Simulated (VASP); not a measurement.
Here is a VASP 6.6.1 calculation.

File INCAR:

```
PREC = Accurate
ENCUT = 660
EDIFF = 1E-8
ISMEAR = 0
SIGMA = 0.01
LREAL = False
LASPH = True
NELM = 120
ALGO = Normal
ISIF = 3
LWAVE = False
LCHARG = False
METAGGA = R2SCAN
LMIXTAU = True
NBANDS = 19
IBRION = 6
NFREE = 2
POTIM = 0.015
NSW = 1
GGA_COMPAT = False
KPAR = 4
```

Contents of KPOINTS:

```
regular mesh
0
Gamma
  8 8 8
```

POSCAR

```
CaF2
1.0
    0.0000000000      2.6829050173      2.6829050173
    2.6829050173      0.0000000000      2.6829050173
    2.6829050173      2.6829050173      0.0000000000
Ca F
1 2
Direct
    0.0000000000      0.0000000000      0.0000000000
    0.2500000000      0.2500000000      0.2500000000
    0.7500000000      0.7500000000      0.7500000000
```

Potentials or basis: VASP PAW PBE potentials, release 64 (Ca_sv, F).

Run with:

```bash
$ cat potpaw_PBE.64/Ca_sv/POTCAR potpaw_PBE.64/F/POTCAR > POTCAR
$ mpirun -np 4 vasp_std > vasp.out
```

Q: What does it give for the elastic constants C11, C12, C44?

A: 197, 69, 41 GPa.

Q: Estimate the Voigt bulk modulus.

A: 112 GPa.

Q: Predict the highest phonon frequency at Γ, LO-TO splitting left out.

A: 354 cm⁻¹.

Clamped-ion elastic tensor (GPa):
```
197  69  69   0   0   0
 69 197  69   0   0   0
 69  69 197   0   0   0
  0   0   0  59   0   0
  0   0   0   0  59   0
  0   0   0   0   0  59
```

Note on the elastic constants: the cell is under a pressure of 4.6 GPa, the mean of the first three numbers on the first "in kB" line of OUTCAR. With IBRION = 6, VASP's tables follow a convention in which the nine constants of the upper-left block (C11, C12, …, C33) lack the cell's pressure, while stability, moduli and sound speeds follow from the slopes of stress against strain, which include it. So 4.6 GPa was added to those nine, and the others, such as C44, are unchanged. That makes C11 197 GPa in place of 192, and the Voigt bulk modulus 112 GPa in place of 107.

Caveat: the cell is under stress, which shifts elastic constants; the PAW data sets were made with another functional, which shifts forces and pressure a little.

Run time: the r2SCAN elastic-constant run behind this (3 atoms in its input) took 18 min of wall time on 4 MPI ranks of Intel Xeon Platinum 8259CL (Skylake/Cascade Lake). The host was shared with other jobs.
